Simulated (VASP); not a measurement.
Hf2CrWO6:

```
O Hf Cr W
1.0
     0.00000    5.10486    0.00000
     5.10486    0.00000    0.00000
     2.55243    2.55243   -3.95693
O Hf Cr W
6 2 1 1
Cartesian
  2.5524 2.5524 -2.1676
  5.1049 5.1049 -1.7893
  1.0567 1.4661 0.0000
  3.6387 1.0567 0.0000
  4.0482 3.6387 0.0000
  1.4661 4.0482 0.0000
  2.5524 5.1049 -1.9785
  5.1049 2.5524 -1.9785
  2.5524 2.5524 0.0000
  0.0000 0.0000 0.0000
```

Base run:

| Quantity | Value |
| --- | --- |
| Program | VASP 6.6.1 |
| Functional | PBE |
| Potentials or basis | VASP PAW PBE potentials, release 64 (O, Hf_pv, Cr_pv, W_sv) |
| Cutoff | 520 eV |
| k mesh | 5 × 5 × 5 |
| Occupations | fermi-dirac, width 0.0509 eV |
| Spin | no spin polarisation |

Its results: band gap on the k mesh zero (bands 41 and 42 overlap by 1.30 eV); pressure 39.2 GPa; largest force 8.645 eV/Å.

The run is repeated on the same cell with these changes: functional from PBE to r2SCAN. What comes out?

Band gap on the k mesh zero (bands 41 and 42 overlap by 1.12 eV); pressure 34.5 GPa; largest force 8.612 eV/Å.

Caveats: the cell stands under pressure; spin-orbit coupling is left out, which moves the levels of the heavy elements; the run has no spin polarisation; semilocal functionals often make such compounds metallic where correlation or magnetic order opens a gap, which also shifts bond lengths; forces of over 1 eV/Å act on the atoms, so gaps and moduli don't describe the material at rest (at least some runs); the PAW data sets were made with another functional, which shifts forces and pressure a little (at least some runs).

Wall time of the runs with 10 atoms in the input: PBE single point, 4.7 min; r2SCAN single point, 9.7 min. They ran on one MPI rank of Intel Xeon Platinum 8259CL (Skylake/Cascade Lake). Launch command: `mpirun -np 1 vasp_std > vasp.out`. The times give a sense of scale, and aren't a controlled comparison. The hosts were shared with other jobs, which can slow a run.
